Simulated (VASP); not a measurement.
Wanted: the native input for a VASP 6.6.1 run.

```yaml
Task: single point
Functional: PBEsol
Potentials_or_basis: VASP PAW PBE potentials, release 64 (Zn, Cd, Se)
Cutoff: 500 eV
k_mesh: 1 × 1 × 1, shifted
Occupations: fermi-dirac, width 0.05 eV
Spin: no spin polarisation
Dipole_correction: no
Further_INCAR_settings: LREAL = Auto; ALGO = Normal; EDIFF = 1e-06; NBANDS = 486; ISYM = -1
```

The structure of Zn13Cd3Se16 lies in POSCAR:

```
Zn13Cd3Se16
1.0
   12.1154250000      0.0000000000      0.0000000000
    0.0000000000     13.9896860000      0.0000000000
    0.0000000000      0.0000000000     13.2497580000
Zn Cd Se
39 9 48
Direct
    0.0009820000      0.1650800000      0.9983890000
    0.0006030000      0.1632830000      0.5016490000
    0.3343210000      0.1678310000      0.9970920000
    0.1652600000      0.4172490000      0.0013860000
    0.1700520000      0.4179620000      0.4996530000
    0.9999080000      0.6687820000      0.9995520000
    0.9995820000      0.6659890000      0.5017290000
    0.6661720000      0.1685350000      0.9986780000
    0.6704990000      0.1659400000      0.4983950000
    0.4995460000      0.4173860000      0.0002530000
    0.5017850000      0.4152640000      0.5013850000
    0.3314320000      0.6671690000      0.9980430000
    0.3337280000      0.6668450000      0.5022500000
    0.1680730000      0.9163530000      0.9992470000
    0.1698840000      0.9169910000      0.5000230000
    0.8312490000      0.4164200000      0.0001500000
    0.8333700000      0.4179490000      0.4991400000
    0.4993130000      0.9145500000      0.9990110000
    0.4974830000      0.9158720000      0.5003170000
    0.8361820000      0.9166380000      0.0005420000
    0.8336510000      0.9175160000      0.4980420000
    0.1627950000      0.0843860000      0.2506780000
    0.1640670000      0.0829480000      0.7482180000
    0.4967910000      0.0831500000      0.2492220000
    0.5003650000      0.0835340000      0.7493300000
    0.3340750000      0.3331200000      0.2533050000
    0.3342280000      0.3336580000      0.7530100000
    0.1656760000      0.5839940000      0.2494900000
    0.1680020000      0.5817920000      0.7530460000
    0.0015660000      0.8340490000      0.2484140000
    0.8331000000      0.0835550000      0.7506720000
    0.6644100000      0.3316170000      0.2510310000
    0.4970350000      0.5805620000      0.2492150000
    0.4971380000      0.5816400000      0.7514090000
    0.3327550000      0.8339950000      0.7496990000
    0.8307660000      0.5826860000      0.2497000000
    0.8342530000      0.5839750000      0.7511980000
    0.6639940000      0.8335680000      0.2503980000
    0.6651110000      0.8342410000      0.7462790000
    0.3341270000      0.1674580000      0.5009410000
    0.6666520000      0.6652040000      0.0008950000
    0.6689780000      0.6666210000      0.4995750000
    0.9999950000      0.3355330000      0.2494590000
    0.9976790000      0.3323560000      0.7499080000
    0.9976820000      0.8336520000      0.7489160000
    0.8333670000      0.0864880000      0.2513560000
    0.6669010000      0.3313850000      0.7489190000
    0.3327110000      0.8332060000      0.2510000000
    0.9969220000      0.1665850000      0.1893220000
    0.0033910000      0.1671090000      0.6859530000
    0.3360750000      0.1674580000      0.1866080000
    0.3355670000      0.1668540000      0.6873660000
    0.1643590000      0.4170000000      0.1855470000
    0.1703950000      0.4166350000      0.6881130000
    0.0000140000      0.6697680000      0.1872490000
    0.9996740000      0.6673390000      0.6888680000
    0.6672220000      0.1663820000      0.1882340000
    0.6687200000      0.1680890000      0.6865680000
    0.4975210000      0.4166450000      0.1885870000
    0.4996480000      0.4172740000      0.6865010000
    0.3350970000      0.6654710000      0.1908010000
    0.3343360000      0.6660120000      0.6885270000
    0.1669670000      0.9130360000      0.1900270000
    0.1673390000      0.9161030000      0.6878590000
    0.8323730000      0.4147760000      0.1882350000
    0.8336270000      0.4177900000      0.6848590000
    0.6655190000      0.6652060000      0.1894320000
    0.6683140000      0.6653600000      0.6883550000
    0.4996540000      0.9185300000      0.1887560000
    0.4969810000      0.9145260000      0.6870950000
    0.8324460000      0.9167980000      0.1872140000
    0.8333360000      0.9171410000      0.6873310000
    0.1671840000      0.0844000000      0.4387370000
    0.1691050000      0.0811620000      0.9373130000
    0.9985580000      0.3345610000      0.4383820000
    0.9998890000      0.3331940000      0.9360290000
    0.5009240000      0.0841800000      0.4378780000
    0.4991250000      0.0825090000      0.9372450000
    0.3350950000      0.3341330000      0.4386810000
    0.3323830000      0.3311850000      0.9373920000
    0.1659410000      0.5849010000      0.4369390000
    0.1673010000      0.5821380000      0.9373620000
    0.0010150000      0.8339420000      0.4392830000
    0.0003110000      0.8350000000      0.9398220000
    0.8325070000      0.0869460000      0.4378560000
    0.8321340000      0.0815630000      0.9373230000
    0.6648850000      0.3350450000      0.4357490000
    0.6654080000      0.3321250000      0.9344370000
    0.5027860000      0.5842100000      0.4388980000
    0.4973170000      0.5843220000      0.9376530000
    0.3333440000      0.8338130000      0.4387680000
    0.3322470000      0.8323000000      0.9366610000
    0.8309030000      0.5804410000      0.4396280000
    0.8323780000      0.5825760000      0.9385070000
    0.6656110000      0.8345340000      0.4366950000
    0.6657130000      0.8314750000      0.9368980000
```

The input as run:

INCAR

```
PREC = Accurate ; ENCUT = 500
EDIFF = 1E-6 ; ISMEAR = -1
SIGMA = 0.05 ; LREAL = Auto
LASPH = T ; NELM = 120
ALGO = Normal ; ISIF = 2
LWAVE = F ; LCHARG = F
GGA = PS ; NBANDS = 486
ISYM = -1 ; GGA_COMPAT = F
KPAR = 1
```

KPOINTS

```
explicit points
1
Reciprocal
  0.25000000   0.25000000   0.25000000 1
```

Potentials or basis: VASP PAW PBE potentials, release 64 (Zn, Cd, Se).

Launch:

```console
$ cat potpaw_PBE.64/Zn/POTCAR potpaw_PBE.64/Cd/POTCAR potpaw_PBE.64/Se/POTCAR > POTCAR
$ mpirun -np 4 vasp_std > vasp.out
```

Results of the run:

```yaml
Pressure: 1.0 GPa
Largest_force: 2.217 eV/Å
Band_gap_on_the_k_mesh: 2.17 eV
```

Caveat: the PAW data sets were made with another functional, which shifts forces and pressure a little; a shifted mesh leaves out Γ, where band edges can lie.

Wall time 8.3 min on 4 MPI ranks on Intel(R) Xeon(R) 6975P-C (Granite Rapids) (shared host), peak memory 0.78 GiB a rank.
